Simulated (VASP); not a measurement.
Input of a VASP 6.6.1 run:

Contents of INCAR:

```
PREC     = Accurate       # precision mode
ENCUT    = 520            # plane-wave cutoff, eV
EDIFF    = 1E-8           # SCF threshold, eV
ISMEAR   = 0              # smearing method
SIGMA    = 0.15           # smearing width, eV
LREAL    = F              # projectors in reciprocal space
LASPH    = T              # aspherical terms in the spheres
NELM     = 60             # most SCF steps
ALGO     = Normal         # electronic algorithm
ISIF     = 2              # what is computed and relaxed
LWAVE    = F              # write WAVECAR
LCHARG   = F              # write CHGCAR
GGA      = PS             # functional
IBRION   = 8              # ionic algorithm
NSW      = 1              # ionic steps
```

File KPOINTS:

```
regular mesh
0
Gamma
  12 12 12
```

Contents of POSCAR:

```
CeC
1.0
    0.0000000000      2.7112060769      2.7112060769
    2.7112060769      0.0000000000      2.7112060769
    2.7112060769      2.7112060769      0.0000000000
Ce C
1 1
Direct
    0.0000000000      0.0000000000      0.0000000000
    0.2500000000      0.2500000000      0.2500000000
```

Potentials or basis: VASP PAW PBE potentials, release 64 (Ce, C).

The run is started by

```bash
$ cat potpaw_PBE.64/Ce/POTCAR potpaw_PBE.64/C/POTCAR > POTCAR
$ mpirun -np 1 vasp_std > vasp.out
```

Problem. What does it give for the highest phonon frequency at Γ, LO-TO splitting left out?

Solution. 375 cm⁻¹.

Phonon frequencies in cm⁻¹ (negative: imaginary):
```csv
q point,frequencies
"(0.000, 0.000, 0.000)",0 0 0 375 375 375
```

Caveat: the cell differs from its parent crystal (phonons by finite displacements); spin-orbit coupling is left out, which moves the levels of the heavy elements; without U or exact exchange the f levels are misplaced, which can close gaps and shift moments and volumes. Spin polarisation is off, so any magnetic state and its effect on volume and gap are missing.

The PBEsol phonon run behind this took 36 min on one MPI rank of Intel Xeon Platinum 8259CL (Skylake/Cascade Lake). The host was shared, so the time is rough.
